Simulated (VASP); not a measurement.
# PtF2 (P-3m1) in VASP: single point with PBE

Aim: the single point of PtF2 with PBE.

All numbers are computed with VASP 6.6.1; they aren't measurements. Logs are shortened: lines on timing, memory, paths and dates and some standing lists are left out, and cuts for length are marked.

## (1) The cell of the first run

The structure is trigonal, space group P-3m1 (No. 164). The conventional cell has a = 4.106 Å, b = 4.106 Å, c = 4.526 Å, α = 90.00°, β = 90.00°, γ = 120.00°. Pt (site symmetry 3m) has 11 F at 2.17 to 2.88 Å and 3 Pt at 2.58 Å within 2.9 Å. Within 3.0 Å of F (site symmetry 3m) lie 8 F at 2.25 to 2.84 Å and 6 Pt at 2.45 to 2.88 Å. F (site symmetry 3m) has 5 Pt at 2.17 to 2.72 Å and 9 F at 2.48 to 2.84 Å within 2.9 Å.

The cell was generated, and may not be a known phase.

## (2) Single point, PBE

File INCAR:

```
PREC = Accurate
ENCUT = 600
EDIFF = 1E-6
ISMEAR = 0
SIGMA = 0.15
LREAL = False
LASPH = True
NELM = 120
ALGO = Normal
ISIF = 2
LWAVE = False
LCHARG = False
GGA = PE
NBANDS = 33
GGA_COMPAT = False
```

File KPOINTS:

```
Automatic mesh
0
Gamma
  4 4 2
```

File POSCAR:

```
PtF2
1.0
    4.1058229296      0.0000000000      0.0000000000
   -2.0529114648      3.5557469605      0.0000000000
    0.0000000000      0.0000000000      4.5256472347
Pt F
2 4
Direct
    0.3333333333      0.6666666667      0.6136276175
    0.6666666667      0.3333333333      0.3863723825
    0.0000000000      0.0000000000      0.2512345864
    0.0000000000      0.0000000000      0.7487654136
    0.3333333333      0.6666666667      0.0934126114
    0.6666666667      0.3333333333      0.9065873886
```

Potentials or basis: VASP PAW PBE potentials, release 64 (Pt, F).

Command:

```sh
cat potpaw_PBE.64/Pt/POTCAR potpaw_PBE.64/F/POTCAR > POTCAR
mpirun -np 1 vasp_std > vasp.out
```

OUTCAR:

```text
PREC = Accurate
   ENCUT = 600
   EDIFF = 1E-6
   ISMEAR = 0
   LREAL = False
   LASPH = True
   NELM = 120
   ISIF = 2
   GGA = PE

 ion  position               nearest neighbor table
   1  0.333  0.667  0.614-   5 2.17   5 2.35   4 2.45   4 2.45   4 2.45   2 2.58   2 2.58   2 2.58

   2  0.667  0.333  0.386-   6 2.17   6 2.35   3 2.45   3 2.45   3 2.45   1 2.58   1 2.58   1 2.58

   3  0.000  0.000  0.251-   2 2.45   2 2.45   2 2.45
   4  0.000  0.000  0.749-   1 2.45   1 2.45   1 2.45
   5  0.333  0.667  0.093-   1 2.17   1 2.35
   6  0.667  0.333  0.907-   2 2.17   2 2.35

  LATTYP: Found a hexagonal cell.
 ALAT       =     4.1058229296
 C/A-ratio  =     1.1022509524

  Lattice vectors:

 A1 = (   4.1058229296,   0.0000000000,   0.0000000000)
 A2 = (  -2.0529114648,   3.5557469605,   0.0000000000)
 A3 = (   0.0000000000,   0.0000000000,   4.5256472347)

Analysis of symmetry for initial positions (statically):
=====================================================================
 Subroutine PRICEL returns:
 Original cell was already a primitive cell.

 Routine SETGRP: Setting up the symmetry group for a
 hexagonal supercell.

 Subroutine GETGRP returns: Found 12 space group operations
 (whereof 12 operations were pure point group operations)
 out of a pool of 24 trial point group operations.

The static configuration has the point symmetry D_3d.

Analysis of symmetry for dynamics (positions and initial velocities):
=====================================================================
 Subroutine PRICEL returns:
 Original cell was already a primitive cell.

 Routine SETGRP: Setting up the symmetry group for a
 hexagonal supercell.

 Subroutine GETGRP returns: Found 12 space group operations
 (whereof 12 operations were pure point group operations)
 out of a pool of 24 trial point group operations.

The dynamic configuration has the point symmetry D_3d.

 Subroutine INISYM returns: Found 12 space group operations
 (whereof 12 operations are pure point group operations),
 and found     1 'primitive' translations

----------------------------------------------------------------------------------------

                                     Primitive cell

  volume of cell :      66.0711

  direct lattice vectors                    reciprocal lattice vectors
     4.105822930  0.000000000  0.000000000     0.243556534  0.140617430  0.000000000
    -2.052911465  3.555746961  0.000000000     0.000000000  0.281234860  0.000000000
     0.000000000  0.000000000  4.525647235     0.000000000  0.000000000  0.220962870

  length of vectors
     4.105822930  4.105822930  4.525647235     0.281234860  0.281234860  0.220962870

  position of ions in fractional coordinates (direct lattice)
     0.333333333  0.666666667  0.613627618
     0.666666667  0.333333333  0.386372382
     0.000000000  0.000000000  0.251234586
     0.000000000  0.000000000  0.748765414
     0.333333333  0.666666667  0.093412611
     0.666666667  0.333333333  0.906587389

  ion indices of the primitive-cell ions
   primitive index   ion index
                 1           1
                 2           2
                 3           3
                 4           4
                 5           5
                 6           6

----------------------------------------------------------------------------------------

 KPOINTS: Automatic mesh

Automatic generation of k-mesh.
 Grid dimensions read from file:
 generate k-points for:    4    4    2

 Generating k-lattice:

  Cartesian coordinates                     Fractional coordinates (reciprocal lattice)
     0.060889133  0.035154358  0.000000000     0.250000000 -0.000000000  0.000000000
     0.000000000  0.070308715  0.000000000     0.000000000  0.250000000  0.000000000
     0.000000000  0.000000000  0.110481435     0.000000000  0.000000000  0.500000000

  Length of vectors
     0.070308715  0.070308715  0.110481435

  Shift w.r.t. Gamma in fractional coordinates (k-lattice)
     0.000000000  0.000000000  0.000000000

 Subroutine IBZKPT returns following result:
 ===========================================

 Found      8 irreducible k-points:

 Following reciprocal coordinates:
            Coordinates               Weight
  0.000000  0.000000  0.000000      1.000000
  0.250000  0.000000  0.000000      6.000000
  0.500000  0.000000  0.000000      3.000000
  0.250000  0.250000  0.000000      6.000000
  0.000000  0.000000  0.500000      1.000000
  0.250000  0.000000  0.500000      6.000000
  0.500000  0.000000  0.500000      3.000000
  0.250000  0.250000  0.500000      6.000000
   k-points           NKPTS =      8   k-points in BZ     NKDIM =      8   number of bands    NBANDS=     33
   number of dos      NEDOS =    301   number of ions     NIONS =      6
   total plane-waves  NPLWV =  46656
   dimension x,y,z NGX =    36 NGY =   36 NGZ =   36
   dimension x,y,z NGXF=    72 NGYF=   72 NGZF=   72
   ions per type =               2   4
   NGX,Y,Z   is equivalent  to a cutoff of  14.58, 14.58, 13.22 a.u.
   NGXF,Y,Z  is equivalent  to a cutoff of  29.15, 29.15, 26.45 a.u.
 SYSTEM =  unknown system
   PREC   = accura    normal or accurate (medium, high low for compatibility)
   ISTART =      0    job   : 0-new  1-cont  2-samecut
   ICHARG =      2    charge: 1-file 2-atom 10-const
   ISPIN  =      1    spin polarized calculation?
   LNONCOLLINEAR =      F non collinear calculations
   LSORBIT =      F    spin-orbit coupling
   LASPH  =      T    aspherical Exc in radial PAW
   ENCUT  =  600.0 eV  44.10 Ry    6.64 a.u.   8.20  8.20  9.04*2*pi/ulx,y,z
   NELM   =    120;   NELMIN=  2; NELMDL= -5     # of ELM steps
   EDIFF  = 0.1E-05   stopping-criterion for ELM
   LREAL  =      F    real-space projection
   EDIFFG = 0.1E-04   stopping-criterion for IOM
   NSW    =      0    number of steps for IOM
   IBRION =     -1    ionic relax: 0-MD 1-quasi-New 2-CG
   NFREE  =      0    steps in history (QN), initial steepest desc. (CG)
   ISIF   =      2    stress and relaxation
   ISYM   =      2    0-nonsym 1-usesym 2-fastsym
   POTIM  = 0.5000    time-step for ionic-motion
   TEBEG  =    0.0;   TEEND  =   0.0 temperature during run
   PSTRESS=    0.0 pullay stress
   NELECT =      48.0000    total number of electrons
   NUPDOWN=      -1.0000    fix difference up-down
   EMIN   =  10.00;   EMAX   =-10.00  energy-range for DOS
   EFERMI =   0.00;   METHOD = LEGACY
   ISMEAR =     0;   SIGMA  =   0.15  broadening in eV -4-tet -1-fermi 0-gaus
   EFERMI_NEDOS =   21; number of points for ismear=-14 and -15
   IALGO  =     38    algorithm
   IMIX   =      4    mixing-type and parameters
     AMIX     =   0.40;   BMIX     =  1.00
     AMIX_MAG =   1.60;   BMIX_MAG =  1.00
  volume/ion in A,a.u.               =      11.01        74.31
  Fermi-wavevector in a.u.,A,eV,Ry     =   1.471696  2.781101 29.468694  2.165888
  Thomas-Fermi vector in A             =   2.586800
   LORBIT       =      0    0 simple, 1 ext, 2 COOP (PROOUT), +10 PAW based schemes
   GGA     = PE    functional components
   LHFCALC =     F    Hartree Fock is set to
   AEXX    =    0.0000 exact exchange contribution
   IVDW    =     0    specifies the selected vdW correction
   LEPSILON=     F    determine dielectric tensor
   LRPA    =     F    only Hartree local field effects (RPA)
 non-spin polarized calculation
 Gauss-broadening in eV      SIGMA  =   0.15
  energy-cutoff  :      600.00
  volume of cell :       66.07
 maximum number of plane-waves:      2232
 NGX is ok and might be reduce to    36
   NGX = 17   NGY = 17   NGZ = 19

 number of electron      48.0000008 magnetization

 Free energy of the ion-electron system (eV)
  ---------------------------------------------------
  ext. energy  EPLUGINS =         0.00000000
  ---------------------------------------------------
  free energy    TOTEN  =       -21.63550173 eV

  energy without entropy =      -21.61545376  energy(sigma->0) =      -21.62547774

 E-fermi :   4.5822     XC(G=0): -12.0226

 val. band max:        4.4427985840   @ k =   0.2500   0.0000   0.0000
 cond. band min:       4.7485366262   @ k =   0.2500   0.0000   0.5000
 fundamental gap:      0.3057380422
 Fermi energy:         4.5822211138

 k-point     1 :       0.0000    0.0000    0.0000
  band No.  band energies     occupation
      1     -18.0671      2.00000
      2     -16.9668      2.00000
      3     -16.8913      2.00000
      4     -16.2088      2.00000
      5      -1.2195      2.00000
      6      -0.9617      2.00000
[... 25 lines left out ...]
     32      19.6316      0.00000
     33      19.6316      0.00000

 k-point     2 :       0.2500    0.0000    0.0000
  band No.  band energies     occupation
      1     -17.8659      2.00000
      2     -17.0304      2.00000
      3     -16.9673      2.00000
      4     -16.2771      2.00000
      5      -1.4497      2.00000
      6      -0.8369      2.00000
[... 25 lines left out ...]
     32      19.0328      0.00000
     33      20.7115      0.00000

 k-point     3 :       0.5000    0.0000    0.0000
  band No.  band energies     occupation
      1     -17.4511      2.00000
      2     -17.3663      2.00000
      3     -16.9932      2.00000
      4     -16.3363      2.00000
      5      -1.1759      2.00000
      6      -0.7151      2.00000
[... 25 lines left out ...]
     32      20.0326      0.00000
     33      20.7342      0.00000

 k-point     4 :       0.2500    0.2500    0.0000
  band No.  band energies     occupation
      1     -17.5448      2.00000
      2     -17.1630      2.00000
      3     -17.1069      2.00000
      4     -16.3315      2.00000
      5      -1.2273      2.00000
      6      -0.7668      2.00000
[... 25 lines left out ...]
     32      20.2433      0.00000
     33      21.0590      0.00000

 k-point     5 :       0.0000    0.0000    0.5000
  band No.  band energies     occupation
      1     -17.7806      2.00000
      2     -17.2194      2.00000
      3     -16.5463      2.00000
      4     -16.4641      2.00000
      5      -1.8491      2.00000
      6      -1.6996      2.00000
[... 25 lines left out ...]
     32      19.2800      0.00000
     33      19.5087      0.00000

 k-point     6 :       0.2500    0.0000    0.5000
  band No.  band energies     occupation
      1     -17.6036      2.00000
      2     -17.1524      2.00000
      3     -16.6941      2.00000
      4     -16.5630      2.00000
      5      -2.1965      2.00000
      6      -1.7474      2.00000
[... 25 lines left out ...]
     32      19.8118      0.00000
     33      20.4837      0.00000

 k-point     7 :       0.5000    0.0000    0.5000
  band No.  band energies     occupation
      1     -17.2785      2.00000
      2     -17.1153      2.00000
      3     -16.9471      2.00000
      4     -16.6744      2.00000
      5      -2.2814      2.00000
      6      -1.7517      2.00000
[... 25 lines left out ...]
     32      19.8665      0.00000
     33      20.8263      0.00000

 k-point     8 :       0.2500    0.2500    0.5000
  band No.  band energies     occupation
      1     -17.3205      2.00000
      2     -17.0814      2.00000
      3     -16.8943      2.00000
      4     -16.7191      2.00000
      5      -2.1927      2.00000
      6      -1.7671      2.00000
[... 25 lines left out ...]
     32      20.5084      0.00000
     33      20.9559      0.00000

------------------------ aborting loop because EDIFF is reached ----------------------------------------

  FORCE on cell =-STRESS in cart. coord.  units (eV):
  Direction    XX          YY          ZZ          XY          YZ          ZX
  --------------------------------------------------------------------------------------
  -------------------------------------------------------------------------------------
  Total        0.0281756      0.0281756     -0.5865097      0.0000000      0.0000000      0.0000000
  in kB        0.6832382      0.6832382    -14.2224371      0.0000000      0.0000000      0.0000000
  external PRESSURE =      -4.2853202 kB  Pullay stress =       0.0000000 kB

 VOLUME and BASIS-vectors are now :
 -----------------------------------------------------------------------------
  energy-cutoff  :      600.00
  volume of cell :       66.07
      direct lattice vectors                 reciprocal lattice vectors
     4.105822930  0.000000000  0.000000000     0.243556534  0.140617430  0.000000000
    -2.052911465  3.555746961  0.000000000     0.000000000  0.281234860  0.000000000
     0.000000000  0.000000000  4.525647235     0.000000000  0.000000000  0.220962870

 POSITION                                       TOTAL-FORCE (eV/Angst)
 -----------------------------------------------------------------------------------
     -0.00000      2.37050      2.77706        -0.000000      0.000000     -0.006446
      2.05291      1.18525      1.74859         0.000000      0.000000      0.006446
      0.00000      0.00000      1.13700        -0.000000     -0.000000      0.011844
      0.00000      0.00000      3.38865        -0.000000      0.000000     -0.011844
     -0.00000      2.37050      0.42275         0.000000      0.000000      0.041004
      2.05291      1.18525      4.10289        -0.000000      0.000000     -0.041004
 -----------------------------------------------------------------------------------
    total drift:                               -0.000000      0.000000      0.000000

  FREE ENERGIE OF THE ION-ELECTRON SYSTEM (eV)
  ---------------------------------------------------
  free  energy   TOTEN  =       -21.6355017269 eV

  energy  without entropy=      -21.6154537622  energy(sigma->0) =      -21.62547774
```

It took 26 s on 1 thread of Intel Xeon Platinum 8375C at 2.90GHz (Ice Lake), shared host; peak memory 0.2 GiB.

Results:

* Free energy: -21.6355 eV
* Pressure: -0.4 GPa
* Largest force: 0.041 eV/Å
* Band gap on the k mesh: zero (bands 24 and 25 overlap by 0.81 eV)

Forces on the atoms (eV/Å):
```
Pt   0.000  0.000 -0.006
Pt   0.000  0.000  0.006
F    0.000  0.000  0.012
F    0.000  0.000 -0.012
F    0.000  0.000  0.041
F    0.000  0.000 -0.041
```

Stress tensor (GPa, compression positive):
```
 0.07  0.00  0.00
 0.00  0.07  0.00
 0.00  0.00 -1.42
```

Caveat: the k points lie up to 0.69 Å⁻¹ apart, too coarse for converged energies and pressures of a metal; spin-orbit coupling is left out, which moves the levels of the heavy elements.

The gap in the log of VASP goes by the Fermi energy; the results here count the filled bands.